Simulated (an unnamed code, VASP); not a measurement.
# Zn: VASP beside the unnamed code

```
CELL_PARAMETERS angstrom
0.00000 1.96278 1.96278
1.96278 0.00000 1.96278
1.96278 1.96278 0.00000
ATOMIC_POSITIONS crystal
Zn 0.00000 0.00000 0.00000
```

Alike in both runs: functional PBE; k mesh 16 × 16 × 16; occupations gaussian, width 0.1 eV; no spin polarisation.

The unnamed code relaxed the structure, and its values are those at the end. VASP's run is a single point on that final structure, the one shown.

|  | VASP | unnamed code |
| --- | --- | --- |
| version | VASP 6.6.1 | unnamed code |
| potentials or method | VASP PAW PBE potentials, release 64 (Zn), cutoff 500 eV | scalar-relativistic, plane waves, PAW |
| valence electrons in the cell | 12 | 12 |

|  | VASP | unnamed code | unnamed code less VASP |
| --- | --- | --- | --- |
| gap on the k mesh at the Fermi level (eV) | none | none | - |
| pressure (GPa) | 0.4 | 0.0 | -0.40 |

A gap of «none» marks a metal or a gap that the smearing closes.

Cost of the runs:

|  | VASP | unnamed code |
| --- | --- | --- |
| wall time | not given | 2.5 s |
| run on | 1 core | 2 threads |
| processor | Intel Xeon Platinum 8488C (Sapphire Rapids) | Intel Xeon Platinum 8488C (Sapphire Rapids) |
| launch command | `mpirun -np 1 vasp_std > vasp.out` | `dft run input.yaml --threads 2 --pin off --max-ram 5120MiB --backend cpu --events-out ev --progress --plain --runs-dir out` |

Each run was timed once on a host shared with other jobs, which can slow it. The unnamed code's time covers its whole relaxation, of 4 steps. The unnamed code was a development build.
